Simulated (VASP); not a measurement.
# Ti7C8N7 in VASP: notebook

The runs below take Ti7C8N7 through single point, with PBE.

Program: VASP 6.6.1. These are calculated values, not measurements. Logs are shortened: lines on timing, memory, paths and dates and some standing lists are left out, and cuts for length are marked.

### 1 The cell of the first run

The cell holds a disordered packing, 22 atoms: a = 6.077 Å, b = 5.784 Å, c = 6.006 Å, α = 91.08°, β = 90.95°, γ = 89.51°.

### 2 Single point, PBE

The input, INCAR:

```
SYSTEM = Ti7C8N7
PREC     = Accurate       ! precision mode
ENCUT    = 520            ! plane-wave cutoff, eV
EDIFF    = 1E-6           ! SCF threshold, eV
ISMEAR   = -1             ! smearing method
SIGMA    = 0.2482         ! smearing width, eV
LREAL    = Auto         
LASPH    = .True.         ! aspherical terms in the spheres
NELM     = 120            ! most SCF steps
ALGO     = Normal         ! electronic algorithm
ISIF     = 2              ! what is computed and relaxed
LWAVE    = .False.        ! write WAVECAR
LCHARG   = .False.        ! write CHGCAR
GGA      = PE             ! functional
NBANDS   = 92             ! bands
ISYM     = -1           
GGA_COMPAT= .False.
```

The input, KPOINTS:

```
explicit points
1
Reciprocal
  0.25000000   0.25000000   0.25000000 1
```

The input, POSCAR:

```
Ti7C8N7
1.0
    6.0763510000      0.0252470000     -0.0498070000
    0.0252470000      5.7832080000     -0.0553630000
   -0.0498070000     -0.0553630000      6.0055170000
C Ti N
8 7 7
Direct
    0.7030243030      0.4317668215      0.7151453302
    0.9351828218      0.2506173871      0.4783346015
    0.6955610762      0.6240938737      0.2296211167
    0.8045510750      0.0728925782      0.9365359930
    0.2958972196      0.1129611790      0.3889874298
    0.0849913615      0.5212590668      0.5417224912
    0.3288534734      0.3623265174      0.4147567458
    0.0954350850      1.0641227186      0.3726580678
    1.0201477501      0.4473861159      0.2036854007
    0.1262191399      0.7601757423      0.7982603673
    0.5821446784      0.8284684591      0.9341406209
    0.7797320516      0.8888965077      0.5055233532
    0.2173106368      0.2609515618      0.7965536776
    0.5650264139      0.3700458107      0.1036272342
    0.3618800027      0.7000141766      0.3502153174
    0.7648549583      0.2391201930      0.5856457558
    0.3479802446      0.9732236412      0.7309431365
    0.2860105147      0.6556326481      0.0487488614
    0.9215009001      0.2223491858      1.0093875537
    0.5119630446      0.4016894946      0.7753450833
    0.7809572014      0.6337109762      0.7573508286
    0.4573135958      1.0219500326      0.2925311240
```

Potentials or basis: VASP PAW PBE potentials, release 64 (C, Ti_sv, N).

Started as:

```
$ cat potpaw_PBE.64/C/POTCAR potpaw_PBE.64/Ti_sv/POTCAR potpaw_PBE.64/N/POTCAR > POTCAR
$ mpirun -np 1 vasp_std > vasp.out
```

OUTCAR:

```text
SYSTEM = Ti7C8N7
   PREC = Accurate
   ENCUT = 520
   EDIFF = 1E-6
   ISMEAR = -1
   LREAL = Auto
   LASPH = .True.
   NELM = 120
   ISIF = 2
   GGA = PE
   ISYM = -1

 ion  position               nearest neighbor table
   1  0.703  0.432  0.715-  20 1.24  21 1.28  16 1.40
   2  0.935  0.251  0.478-  16 1.23   8 1.58   6 1.85   9 2.10  12 2.31
   3  0.696  0.624  0.230-  14 1.82  15 2.20   9 2.22  11 2.25  12 2.29
   4  0.805  0.073  0.937-  19 1.20  11 1.96  14 2.45
   5  0.296  0.113  0.389-  22 1.25   8 1.25   7 1.46  15 2.43
   6  0.085  0.521  0.542-   2 1.85   7 1.90  10 2.06   9 2.10  13 2.30  15 2.32
   7  0.329  0.362  0.415-   5 1.46   6 1.90  15 2.01   9 2.30  14 2.38  13 2.48
   8  0.095  0.064  0.373-   5 1.25   2 1.58  12 2.34   9 2.49
   9  0.020  0.447  0.204-  19 1.83   2 2.10   6 2.10   3 2.22  18 2.25   7 2.30   8 2.49  15 2.68
                            14 2.86
  10  0.126  0.760  0.798-  18 1.88  17 1.89   6 2.06  21 2.24  12 2.82  11 2.90
  11  0.582  0.828  0.934-  21 1.96   4 1.96  17 2.04  18 2.19   3 2.25  14 2.86  12 2.89  10 2.90

  12  0.780  0.889  0.506-  16 2.07  21 2.13   3 2.29   2 2.31   8 2.34  10 2.82  11 2.89  15 2.91

  13  0.217  0.261  0.797-  17 1.88  20 1.98  19 2.24   6 2.30   7 2.48  14 2.85
  14  0.565  0.370  0.104-   3 1.82  20 2.00   7 2.38   4 2.45  15 2.70  13 2.85   9 2.86  11 2.86

  15  0.362  0.700  0.350-  18 1.87  22 1.99   7 2.01   3 2.20   6 2.32   5 2.43   9 2.68  14 2.70
                            12 2.91
  16  0.765  0.239  0.586-   2 1.23   1 1.40  12 2.07
  17  0.348  0.973  0.731-  13 1.88  10 1.89  11 2.04
  18  0.286  0.656  0.049-  15 1.87  10 1.88  11 2.19   9 2.25
  19  0.922  0.222  0.009-   4 1.20   9 1.83  13 2.24
  20  0.512  0.402  0.775-   1 1.24  13 1.98  14 2.00
  21  0.781  0.634  0.757-   1 1.28  11 1.96  12 2.13  10 2.24
  22  0.457  0.022  0.293-   5 1.25  15 1.99

IMPORTANT INFORMATION: All symmetrisations will be switched off!
NOSYMM: (Re-)initialisation of all symmetry stuff for point group C_1.

----------------------------------------------------------------------------------------

                                     Primitive cell

  volume of cell :     211.0020

  direct lattice vectors                    reciprocal lattice vectors
     6.076351000  0.025247000 -0.049807000     0.164586522 -0.000705509  0.001358501
     0.025247000  5.783208000 -0.055363000    -0.000705509  0.172932696  0.001588362
    -0.049807000 -0.055363000  6.005517000     0.001358501  0.001588362  0.166539467

  length of vectors
     6.076607575  5.783528097  6.005978708     0.164593640  0.172941429  0.166552582

  position of ions in fractional coordinates (direct lattice)
     0.703024303  0.431766821  0.715145330
     0.935182822  0.250617387  0.478334602
     0.695561076  0.624093874  0.229621117
     0.804551075  0.072892578  0.936535993
     0.295897220  0.112961179  0.388987430
     0.084991362  0.521259067  0.541722491
[... 14 lines left out ...]
     0.780957201  0.633710976  0.757350829
     0.457313596  0.021950033  0.292531124

  ion indices of the primitive-cell ions
   primitive index   ion index
                 1           1
                 2           2
                 3           3
                 4           4
                 5           5
                 6           6
[... 14 lines left out ...]
                21          21
                22          22

----------------------------------------------------------------------------------------

 KPOINTS: explicit points

Read explicit list of k-points.

 Found      1 k-points:

 Following reciprocal coordinates:
            Coordinates               Weight
  0.250000  0.250000  0.250000      1.000000
   k-points           NKPTS =      1   k-points in BZ     NKDIM =      1   number of bands    NBANDS=     92
   number of dos      NEDOS =    301   number of ions     NIONS =     22
   total plane-waves  NPLWV = 110592
   dimension x,y,z NGX =    48 NGY =   48 NGZ =   48
   dimension x,y,z NGXF=    96 NGYF=   96 NGZF=   96
   ions per type =               8   7   7
   NGX,Y,Z   is equivalent  to a cutoff of  13.13, 13.80, 13.29 a.u.
   NGXF,Y,Z  is equivalent  to a cutoff of  26.26, 27.59, 26.57 a.u.
 SYSTEM =  Ti7C8N7
   PREC   = accura    normal or accurate (medium, high low for compatibility)
   ISTART =      0    job   : 0-new  1-cont  2-samecut
   ICHARG =      2    charge: 1-file 2-atom 10-const
   ISPIN  =      1    spin polarized calculation?
   LNONCOLLINEAR =      F non collinear calculations
   LSORBIT =      F    spin-orbit coupling
   LASPH  =      T    aspherical Exc in radial PAW
   ENCUT  =  520.0 eV  38.22 Ry    6.18 a.u.  11.30 10.75 11.17*2*pi/ulx,y,z
   NELM   =    120;   NELMIN=  2; NELMDL= -5     # of ELM steps
   EDIFF  = 0.1E-05   stopping-criterion for ELM
   LREAL  =      T    real-space projection
   EDIFFG = 0.1E-04   stopping-criterion for IOM
   NSW    =      0    number of steps for IOM
   IBRION =     -1    ionic relax: 0-MD 1-quasi-New 2-CG
   NFREE  =      0    steps in history (QN), initial steepest desc. (CG)
   ISIF   =      2    stress and relaxation
   ISYM   =     -1    0-nonsym 1-usesym 2-fastsym
   POTIM  = 0.5000    time-step for ionic-motion
   TEBEG  =    0.0;   TEEND  =   0.0 temperature during run
   PSTRESS=    0.0 pullay stress
   NELECT =     151.0000    total number of electrons
   NUPDOWN=      -1.0000    fix difference up-down
   EMIN   =  10.00;   EMAX   =-10.00  energy-range for DOS
   EFERMI =   0.00;   METHOD = LEGACY
   ISMEAR =    -1;   SIGMA  =   0.25  broadening in eV -4-tet -1-fermi 0-gaus
   EFERMI_NEDOS =   21; number of points for ismear=-14 and -15
   IALGO  =     38    algorithm
   IMIX   =      4    mixing-type and parameters
     AMIX     =   0.40;   BMIX     =  1.00
     AMIX_MAG =   1.60;   BMIX_MAG =  1.00
  volume/ion in A,a.u.               =       9.59        64.72
  Fermi-wavevector in a.u.,A,eV,Ry     =   1.464328  2.767178 29.174368  2.144256
  Thomas-Fermi vector in A             =   2.580317
   LORBIT       =      0    0 simple, 1 ext, 2 COOP (PROOUT), +10 PAW based schemes
   GGA     = PE    functional components
   LHFCALC =     F    Hartree Fock is set to
   AEXX    =    0.0000 exact exchange contribution
   IVDW    =     0    specifies the selected vdW correction
   LEPSILON=     F    determine dielectric tensor
   LRPA    =     F    only Hartree local field effects (RPA)
 non-spin polarized calculation
  energy-cutoff  :      520.00
  volume of cell :      211.00
 maximum number of plane-waves:      5677
 NGX is ok and might be reduce to    48
   NGX = 23   NGY = 21   NGZ = 23

 number of electron     151.0000012 magnetization

 Free energy of the ion-electron system (eV)
  ---------------------------------------------------
  ext. energy  EPLUGINS =         0.00000000
  ---------------------------------------------------
  free energy    TOTEN  =      -183.77161024 eV

  energy without entropy =     -182.01778853  energy(sigma->0) =     -182.89469938

 E-fermi :   8.5876     XC(G=0): -11.9821

 val. band max:        8.4906843562   @ k =   0.2500   0.2500   0.2500
 cond. band min:       8.6932528943   @ k =   0.2500   0.2500   0.2500
 fundamental gap:      0.2025685381
 Fermi energy:         8.5876276859

 k-point     1 :       0.2500    0.2500    0.2500
  band No.  band energies     occupation
      1     -49.0752      2.00000
      2     -48.9231      2.00000
      3     -48.5973      2.00000
      4     -48.5652      2.00000
      5     -48.5022      2.00000
      6     -48.4639      2.00000
[... 79 lines left out ...]
     86      10.2068      0.00293
     87      10.2501      0.00246
 [bands above 87 left out]

------------------------ aborting loop because EDIFF is reached ----------------------------------------

  FORCE on cell =-STRESS in cart. coord.  units (eV):
  Direction    XX          YY          ZZ          XY          YZ          ZX
  --------------------------------------------------------------------------------------
  -------------------------------------------------------------------------------------
  Total       40.5321837     27.5382592     26.8787030     15.8165074      0.7830961      2.3913321
  in kB      307.7683578    209.1030888    204.0949570    120.0976620      5.9461937     18.1578265
  external PRESSURE =     240.3221345 kB  Pullay stress =       0.0000000 kB

 VOLUME and BASIS-vectors are now :
 -----------------------------------------------------------------------------
  energy-cutoff  :      520.00
  volume of cell :      211.00
      direct lattice vectors                 reciprocal lattice vectors
     6.076351000  0.025247000 -0.049807000     0.164586522 -0.000705509  0.001358501
     0.025247000  5.783208000 -0.055363000    -0.000705509  0.172932696  0.001588362
    -0.049807000 -0.055363000  6.005517000     0.001358501  0.001588362  0.166539467

 POSITION                                       TOTAL-FORCE (eV/Angst)
 -----------------------------------------------------------------------------------
      4.24710      2.47515      4.23590         0.232533     -3.136017     -3.465833
      5.66500      1.44650      2.81219         8.117595      1.265469     -2.479432
      4.23079      3.61411      1.30980         1.971224      2.192198      1.875150
      4.84393      0.39002      5.58027        -1.686083     -4.974211     -1.548099
      1.78145      0.63921      2.31508         3.900104      6.772823      0.597611
      0.50262      2.98670      3.22023         2.798561     -2.874432     -1.134540
[... 14 lines left out ...]
      4.72365      3.64267      4.47430         3.664697      3.594135     -1.359654
      2.76478      0.12229      1.73281         6.922176     -3.083348     -2.859223
 -----------------------------------------------------------------------------------
    total drift:                                0.002907      0.026277     -0.012098

  FREE ENERGIE OF THE ION-ELECTRON SYSTEM (eV)
  ---------------------------------------------------
  free  energy   TOTEN  =      -183.7716102370 eV

  energy  without entropy=     -182.0177885316  energy(sigma->0) =     -182.89469938
```

Run time: 63 s. Hardware: 1 thread of AMD EPYC 7R13 (Zen 3), shared host; peak memory 0.29 GiB.

Results:

* Free energy: -183.7716 eV
* Pressure: 24.0 GPa
* Largest force: 13.035 eV/Å
* Band gap on the k mesh: zero (an odd number of electrons rules out a gap without spin polarisation)

Forces on the atoms (eV/Å):
```
C     0.233  -3.136  -3.466
C     8.118   1.265  -2.479
C     1.971   2.192   1.875
C    -1.686  -4.974  -1.548
C     3.900   6.773   0.598
C     2.799  -2.874  -1.135
C    -0.983   1.505   1.077
C   -12.779  -1.838   1.792
Ti    0.686   2.674  -0.036
Ti   -1.923  -0.034   0.614
Ti   -1.694   0.279   1.648
Ti   -0.504  -0.807  -1.697
Ti    0.818   1.104  -2.155
Ti   -2.029  -2.972   0.394
Ti    0.230   0.767   1.864
N    -3.348   0.599   1.662
N     1.002  -1.544   0.641
N    -2.045  -2.171  -0.165
N     2.692   3.083   0.621
N    -6.044  -0.403   4.115
N     3.665   3.594  -1.360
N     6.922  -3.083  -2.859
```

Caveat: the atoms stand as in a frame of molecular dynamics.

### 3 Single point, PBE

The input, INCAR:

```
SYSTEM = Ti7C8N7
PREC = Accurate ; ENCUT = 520
EDIFF = 1E-6 ; ISMEAR = -1
SIGMA = 0.2482 ; LREAL = Auto
LASPH = .True. ; NELM = 120
ALGO = Normal ; ISIF = 2
LWAVE = .False. ; LCHARG = .True.
GGA = PE ; LELF = .True.
LVHAR = .True. ; ISYM = -1
NBANDS = 92 ; GGA_COMPAT = .False.
```

KPOINTS is that of step 2.

The input, POSCAR:

```
Ti7C8N7
1.0
    6.0763510000      0.0252470000     -0.0498070000
    0.0252470000      5.7832080000     -0.0553630000
   -0.0498070000     -0.0553630000      6.0055170000
C Ti N
8 7 7
Direct
    0.7157541297      0.4848001656      0.6489865165
    0.9905762147      0.3432442460      0.4615347289
    0.7427746857      0.7138392858      0.1779871180
    0.9338510556      0.0981766197      0.8839613095
    0.3328090218      0.1929330673      0.3261472030
    0.1475438118      0.5245172015      0.4887761637
    0.3272605454      0.4324121804      0.3442900089
    0.1298780867      1.1266820875      0.4020355514
    0.9877694420      0.5493497013      0.1601033650
    0.1570600000      0.7834003605      0.7500591675
    0.5858606494      0.8387336027      0.9058054069
    0.7582615736      0.9570631476      0.4583581432
    0.2972475762      0.2840315385      0.7470345764
    0.5914401958      0.3291494764      0.1277383053
    0.3154532796      0.8325203553      0.2930409831
    0.7734291859      0.3149884149      0.5146810659
    0.4917862830      0.8807078706      0.6057643379
    0.2261078281      0.5355302691     -0.0724584886
    0.9124431384      0.2417483725      1.0517236019
    0.5812572798      0.4162389515      0.7997477850
    0.8396675086      0.7010668819      0.7043456018
    0.3735280784      1.0082537492      0.0738871050
```

Potentials or basis: VASP PAW PBE potentials, release 64 (C, Ti_sv, N).

Started as:

```
$ cat potpaw_PBE.64/C/POTCAR potpaw_PBE.64/Ti_sv/POTCAR potpaw_PBE.64/N/POTCAR > POTCAR
$ mpirun -np 1 vasp_std > vasp.out
```

OUTCAR:

```text
SYSTEM = Ti7C8N7
   PREC = Accurate
   ENCUT = 520
   EDIFF = 1E-6
   ISMEAR = -1
   LREAL = Auto
   LASPH = .True.
   NELM = 120
   ISIF = 2
   GGA = PE
   ISYM = -1

 ion  position               nearest neighbor table
   1  0.716  0.485  0.649-  20 1.30  16 1.31  21 1.49
   2  0.991  0.343  0.462-  16 1.37   6 1.43   8 1.55   9 2.19
   3  0.743  0.714  0.178-   9 1.76  11 2.02  12 2.18  14 2.43
   4  0.934  0.098  0.884-  19 1.30  10 2.40
   5  0.333  0.193  0.326-   8 1.38   7 1.39  22 1.86  15 2.09  14 2.15
   6  0.148  0.525  0.489-   2 1.43   7 1.49  10 2.15   9 2.19  13 2.28  15 2.40
   7  0.327  0.432  0.344-   5 1.39   6 1.49  14 2.16  15 2.34   9 2.42
   8  0.130  0.127  0.402-   5 1.38   2 1.55  15 2.13  13 2.46
   9  0.988  0.549  0.160-   3 1.76  19 1.94  18 2.03   2 2.19   6 2.19   7 2.42  15 2.69  14 2.74
[... 9 lines left out ...]
  16  0.773  0.315  0.515-   1 1.31   2 1.37  12 2.09
  17  0.492  0.881  0.606-  11 1.90  12 1.92  15 2.16  10 2.30
  18  0.226  0.536  0.928-  10 1.84  13 1.85   9 2.03
  19  0.912  0.242  0.052-   4 1.30   9 1.94  14 2.07
  20  0.581  0.416  0.800-   1 1.30  13 1.91  14 2.04
  21  0.840  0.701  0.704-   1 1.49  10 2.00  11 2.12  12 2.16
  22  0.374  0.008  0.074-  15 1.72   5 1.86  11 1.91  14 2.30

IMPORTANT INFORMATION: All symmetrisations will be switched off!
[... 155 lines left out ...]
      5     -48.6726      2.00000
      6     -48.6276      2.00000
[... 79 lines left out ...]
     86      10.1651      0.00315
     87      10.2593      0.00216
 [bands above 87 left out]

------------------------ aborting loop because EDIFF is reached ----------------------------------------

  FORCE on cell =-STRESS in cart. coord.  units (eV):
  Direction    XX          YY          ZZ          XY          YZ          ZX
  --------------------------------------------------------------------------------------
  -------------------------------------------------------------------------------------
  Total       28.3497463     10.2125465     20.6137351     -4.7464662     -5.1694866     -4.2968088
  in kB      215.2648598     77.5457517    156.5238981    -36.0407944    -39.2528666    -32.6264625
  external PRESSURE =     149.7781699 kB  Pullay stress =       0.0000000 kB

 VOLUME and BASIS-vectors are now :
 -----------------------------------------------------------------------------
  energy-cutoff  :      520.00
  volume of cell :      211.00
      direct lattice vectors                 reciprocal lattice vectors
     6.076351000  0.025247000 -0.049807000     0.164586522 -0.000705509  0.001358501
     0.025247000  5.783208000 -0.055363000    -0.000705509  0.172932696  0.001588362
    -0.049807000 -0.055363000  6.005517000     0.001358501  0.001588362  0.166539467

 POSITION                                       TOTAL-FORCE (eV/Angst)
 -----------------------------------------------------------------------------------
      4.32909      2.78584      3.83501         1.535921      2.577784      3.600959
      6.00477      1.98451      2.70341         2.203046     -3.223555     -0.202897
      4.52252      4.13718      0.99239        -3.804788      1.422666      2.055146
      5.63286      0.54241      5.25670         0.173069      0.954464      2.448011
      2.01089      1.10612      1.93142         0.121239      1.234259      0.233082
      0.88543      3.01006      2.89897         0.870197      1.061136     -1.768101
[... 14 lines left out ...]
      5.08473      4.03662      4.14933        -1.424848     -3.248966     -1.755850
      2.26622      0.05307      0.42467         0.444509      3.632481     -6.383694
 -----------------------------------------------------------------------------------
    total drift:                                0.012746      0.013565     -0.006182

  FREE ENERGIE OF THE ION-ELECTRON SYSTEM (eV)
  ---------------------------------------------------
  free  energy   TOTEN  =      -186.0002995771 eV

  energy  without entropy=     -184.4409772863  energy(sigma->0) =     -185.22063843
```

Run time: 73 s. Hardware: 1 thread of AMD EPYC 7R13 (Zen 3), shared host; peak memory 0.29 GiB.

Results:

```yaml
Free_energy: -186.0003 eV
Pressure: 15.0 GPa
Largest_force: 7.358 eV/Å
Band_gap_on_the_k_mesh: zero (an odd number of electrons rules out a gap without spin polarisation)
```

Forces in eV/Å, atoms in the order of the input:
```
C    1.536  2.578  3.601
C    2.203 -3.224 -0.203
C   -3.805  1.423  2.055
C    0.173  0.954  2.448
C    0.121  1.234  0.233
C    0.870  1.061 -1.768
C    1.867  1.881  1.247
C   -3.539 -1.452  2.364
Ti   3.456 -1.779 -1.395
Ti  -0.956  1.827 -0.528
Ti   2.812 -0.967 -0.186
Ti   0.243 -1.571  0.609
Ti  -1.399 -1.285 -1.808
Ti  -1.525  1.360  0.000
Ti   1.388 -2.724  4.641
N    2.041 -0.459 -2.904
N   -2.936  0.510 -0.616
N   -0.788  1.231  1.742
N   -0.234 -2.254 -2.587
N   -0.549  1.274  1.195
N   -1.425 -3.249 -1.756
N    0.445  3.632 -6.384
```

Caveat: the atoms stand as in a frame of molecular dynamics.
